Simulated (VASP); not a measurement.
**SnTe: single point with r2SCAN**

The system is SnTe, a slab with vacuum.

```
Sn Te
1.0
     4.15507    0.00000    0.00000
    -2.07754    3.59840    0.00000
     0.00000    0.00000   27.15935
Sn Te
1 1
Direct
  0.33333 0.66667 0.27124
  0.66667 0.33333 0.33260
```

```json
{
 "Program": "VASP 6.6.1",
 "Task": "single point",
 "Functional": "r2SCAN",
 "Potentials or basis": "VASP PAW PBE potentials, release 64 (Sn_d, Te)",
 "Cutoff": "440 eV",
 "k mesh": "6 × 6 × 1",
 "Occupations": "fermi-dirac, width 0.02 eV",
 "Spin": "no spin polarisation",
 "Dipole correction": "yes",
 "Further INCAR settings": "ALGO = Normal; EDIFF = 1e-06; NBANDS = 17"
}
```

* Largest force: 0.036 eV/Å
* Band gap on the k mesh: 2.26 eV (least direct gap 2.57 eV)

Forces on the atoms (eV/Å):
```
Sn   0.000  0.000 -0.036
Te   0.000  0.000  0.036
```

Levels at points of the mesh, in eV from the valence-band top:
| k point | band 8 | band 9 | band 10 | band 11 | band 12 | band 13 |
| --- | --- | --- | --- | --- | --- | --- |
| (0.00, 0.00, 0.00) | -0.17 | 0.00 | 0.00 | 2.64 | 4.08 | 4.08 |
| (0.50, 0.00, 0.00) | -2.47 | -1.27 | -0.88 | 2.48 | 3.49 | 4.55 |

It took 6 min on 1 thread of Intel Xeon 8481C, with other jobs on the host, peak memory 0.42 GiB.

Caveat: the PAW data sets were made with another functional, which shifts forces and pressure a little; spin-orbit coupling is left out, which moves the levels of the heavy elements.
